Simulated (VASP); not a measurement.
# B2SbP: single point with PBE

The system is B2SbP.

```
P Sb B
1.0
     1.73407    1.00117    5.68706
    -1.73407    1.00117    5.68706
     0.00000   -2.00233    5.68706
P Sb B
1 1 2
Direct
  0.00222 0.00222 0.00222
  0.49912 0.49912 0.49912
  0.63317 0.63317 0.63317
  0.11550 0.11550 0.11550
```

| Quantity | Value |
| --- | --- |
| Program | VASP 6.6.1 |
| Task | single point |
| Functional | PBE |
| Potentials or basis | VASP PAW PBE potentials, release 64 (P, Sb, B) |
| Cutoff | 500 eV |
| k mesh | 6 × 6 × 6 |
| Occupations | gaussian, width 0.01 eV |
| Spin | no spin polarisation |
| Dipole correction | no |
| Further INCAR settings | ALGO = Normal; EDIFF = 1e-06; NBANDS = 16 |

The pressure is 1.7 GPa, the largest force is 0.170 eV/Å and the band gap on the k mesh is 0.46 eV (least direct gap 1.51 eV).

Forces in eV/Å, atoms in the order of the input:
```
P    0.000  0.000 -0.052
Sb   0.000  0.000  0.100
B    0.000  0.000  0.122
B    0.000  0.000 -0.170
```

Stress tensor (GPa, compression positive):
```
1.83 0.00 0.00
0.00 1.83 0.00
0.00 0.00 1.54
```

Levels at points of the mesh, in eV from the valence-band top:
```
           k point  band 5  band 6  band 7  band 8  band 9  band 10  band 11  band 12
(0.00, 0.00, 0.00)   -2.60   -0.77    0.00    0.00    1.51     2.47     2.47     2.82
(0.50, 0.00, 0.00)   -5.36   -4.72   -4.10   -2.73    1.04     2.48     4.67     5.20
(0.50, 0.50, 0.00)   -4.50   -4.50   -2.11   -1.86    0.46     0.90     2.24     3.85
(0.50, 0.50, 0.50)   -2.43   -2.43   -0.66   -0.66    1.38     3.25     3.25     3.55
```

Wall time 100 s on 1 thread of Intel Xeon 8259CL (shared host), peak memory 0.32 GiB.

Caveat: semilocal functionals underestimate gaps, and a narrow one can read as zero; spin-orbit coupling is left out, which moves the levels of the heavy elements. A k mesh can miss the band edges.
